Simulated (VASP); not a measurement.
# MgAl35N36 (a cell with a defect) in VASP: notebook, part 4 of 4

VASP 6.6.1. The steps go on from the part before.

**6. Single point, PBE**

Contents of INCAR:

```
SYSTEM = MgAl35N36
ALGO = Normal
EDIFF = 1E-6
ENCUT = 520
GGA = PE
ISIF = 2
ISMEAR = -1
LASPH = .True.
LCHARG = .False.
LREAL = Auto
LUSENCCL = .False.
LWAVE = .False.
NBANDS = 186
NELECT = 286.0
NELM = 80
PREC = Accurate
SIGMA = 0.01
```

Contents of KPOINTS:

```
Automatic mesh
0
Gamma
  2 2 2
  0.5 0.5 0.5
```

Contents of POSCAR:

```
MgAl35N36
1.0
    9.3892708692      0.0000000866      0.0000000000
   -4.6946355096      8.1313470524      0.0000000000
    0.0000000000      0.0000000000     10.0348065929
Al N Mg
35 36 1
Direct
    0.2217572387      0.1107052630      0.2496207374
    0.1093193718      0.2212619490      0.4996570106
    0.2215872758      0.1107199282      0.7497899202
    0.1099256871      0.2201871161      0.9995458372
    0.2191149251      0.4423381941      0.2493291073
    0.1100910560      0.5554193197      0.4999997872
    0.2192083855      0.4428691689      0.7502640076
    0.1099260020      0.5559764401      0.9992181216
    0.2215884414      0.7775062090      0.2496634243
    0.1106542747      0.8890262967      0.4995169630
    0.2215874847      0.7778587931      0.7496345105
    0.1107200274      0.8887965648      0.9999370337
    0.5558409184      0.1107962189      0.2496397260
    0.4436851405      0.2199251837      0.5005647150
    0.5559126263      0.1113562205      0.7499009009
    0.4430151570      0.2199418066      0.9993345745
    0.5559300332      0.4424896673      0.2483517240
    0.5564796154      0.4427815892      0.7508183912
    0.4438903397      0.5550998766      0.9995298453
    0.5560705892      0.7787265017      0.2488669946
    0.4438693491      0.8897366278      0.4999697778
    0.5568052729      0.7803917872      0.7509186936
    0.4434167565      0.8892495122      0.9994453595
    0.8886611039      0.1111319636      0.2500846132
    0.7779233674      0.2220960672      0.4994747018
    0.8886045354      0.1115639085      0.7497991899
    0.7776061339      0.2220210142      1.0001443304
    0.8882746248      0.4437342144      0.2494867722
    0.7794443434      0.5563146299      0.5002910949
    0.8883488735      0.4438979611      0.7498467706
    0.7787129314      0.5559701384      0.9994767917
    0.8888938705      0.7778304545      0.2497677422
    0.7790481236      0.8911261634      0.4999768256
    0.8888015742      0.7780782957      0.7497104440
    0.7787658033      0.8897783488      0.9995465057
    0.2218848698      0.1112773089      0.4407154713
    0.1105429855      0.2206257396      0.1893342158
    0.2214663646      0.1106385796      0.9400852122
    0.1108399452      0.2218165107      0.6909617733
    0.2063895854      0.4366862432      0.4370045662
    0.1108222334      0.5558634936      0.1896026217
    0.2210916643      0.4440520067      0.9425174015
    0.1109430611      0.5556892805      0.6912026205
    0.2216988969      0.7780767699      0.4409721901
    0.1111614734      0.8885645782      0.1904963032
    0.2217137353      0.7781499449      0.9404176402
    0.1110245281      0.8887380642      0.6903070946
    0.5553879068      0.1112482263      0.4402914085
    0.4437297034      0.2204630112      0.1894991954
    0.5555037283      0.1112606851      0.9404186906
    0.4442467397      0.2216206065      0.6913444098
    0.5639687086      0.4358657092      0.4368622677
    0.4440628475      0.5545538746      0.1922326215
    0.5554390784      0.4439656366      0.9429435637
    0.4449897888      0.5557864698      0.7062078899
    0.5634071151      0.7941876967      0.4373388915
    0.4438909093      0.8886112325      0.1900489514
    0.5554144703      0.7784675526      0.9431818640
    0.4444727647      0.8890625752      0.6912737642
    0.8886857842      0.1115576108      0.4402371107
    0.7777872866      0.2218311909      0.1905275637
    0.8882460671      0.1113545618      0.9401271003
    0.7777728639      0.2222187075      0.6901723089
    0.8888723082      0.4447412565      0.4401033684
    0.7788367281      0.5558759267      0.1899440446
    0.8883448486      0.4442384139      0.9403010907
    0.7781885560      0.5555685432      0.6913003943
    0.8884717710      0.7781461364      0.4408054402
    0.7786256674      0.8887906373      0.1899764981
    0.8886458733      0.7780087072      0.9405413426
    0.7782334666      0.8892493174      0.6913018628
    0.4436938306      0.5551124049      0.4961745365
```

Potentials or basis: VASP PAW PBE potentials, release 64 (Al, N, Mg).

On the command line:

```
$ cat potpaw_PBE.64/Al/POTCAR potpaw_PBE.64/N/POTCAR potpaw_PBE.64/Mg/POTCAR > POTCAR
$ mpirun -np 1 vasp_std > vasp.out
```

Wall time 8.2 min (1 × NVIDIA H100 80GB with 1 thread of AMD EPYC 7R13 (Zen 3), shared host); peak memory 2.2 GiB.

Results (log left out):

```
Free energy   : -536.1684 eV
Largest force : 0.157 eV/Å
```

Forces in eV/Å, atoms in the order of the input:
```
Al   0.067 -0.030 -0.013
Al   0.101 -0.035  0.103
Al   0.038 -0.011 -0.025
Al  -0.040  0.101 -0.088
Al   0.042  0.057 -0.105
Al  -0.078  0.094  0.053
Al   0.116  0.071  0.079
Al   0.034  0.029 -0.014
Al   0.064  0.000 -0.009
Al  -0.004  0.005  0.023
Al   0.075  0.011  0.021
Al  -0.019 -0.013 -0.043
Al  -0.005 -0.009 -0.026
Al  -0.043  0.094 -0.003
Al   0.012 -0.039  0.006
Al  -0.012  0.101 -0.034
Al   0.091  0.011  0.030
Al  -0.001  0.059  0.031
Al  -0.021  0.024 -0.073
Al   0.017  0.062 -0.001
Al  -0.057  0.034  0.083
Al   0.015 -0.056  0.028
Al  -0.018  0.021 -0.002
Al  -0.010 -0.043 -0.114
Al  -0.112  0.075  0.026
Al   0.029 -0.028  0.006
Al  -0.044  0.034 -0.045
Al   0.054  0.022 -0.013
Al  -0.016 -0.021  0.031
Al   0.041  0.028 -0.001
Al  -0.028  0.031 -0.021
Al   0.040 -0.038 -0.033
Al   0.042 -0.113  0.079
Al   0.050 -0.031  0.030
Al  -0.004 -0.031 -0.020
N   -0.010 -0.008 -0.002
N   -0.047 -0.001  0.091
N    0.030 -0.036  0.038
N   -0.051 -0.013 -0.045
N   -0.050 -0.055 -0.054
N   -0.063 -0.014  0.033
N   -0.013 -0.072  0.027
N   -0.060 -0.023 -0.042
N    0.049 -0.053 -0.028
N   -0.065  0.023  0.036
N    0.008 -0.037 -0.003
N   -0.060  0.023 -0.007
N    0.071 -0.039 -0.011
N   -0.052 -0.017  0.033
N    0.054 -0.037  0.011
N   -0.034 -0.020 -0.013
N   -0.022 -0.039 -0.040
N   -0.067  0.012  0.043
N    0.060 -0.076  0.018
N   -0.078 -0.040 -0.055
N    0.040 -0.027 -0.102
N   -0.070  0.012 -0.003
N    0.044  0.006 -0.007
N   -0.065  0.018 -0.026
N    0.026 -0.008 -0.011
N   -0.020  0.008  0.050
N    0.043 -0.018  0.042
N   -0.022  0.005 -0.006
N    0.030 -0.060  0.013
N   -0.057  0.019 -0.013
N    0.019 -0.052  0.021
N   -0.032  0.016 -0.020
N    0.011  0.015  0.007
N   -0.040  0.049  0.020
N    0.035 -0.011 -0.007
N   -0.044  0.048 -0.047
Mg   0.085  0.036  0.111
```

Levels at points of the mesh, in eV from the Fermi level:
```
           k point  band 140  band 141  band 142  band 143  band 144  band 145  band 146  band 147
(0.25, 0.25, 0.25)     -0.30     -0.21     -0.14     -0.07      0.01      5.42      5.43      5.48
```

Caveat: the k points lie up to 0.39 Å⁻¹ apart; the cell carries a net charge on a neutralising background, which shifts energy and pressure; the cell is charged against a uniform background, so pressure and absolute levels hang on convention.
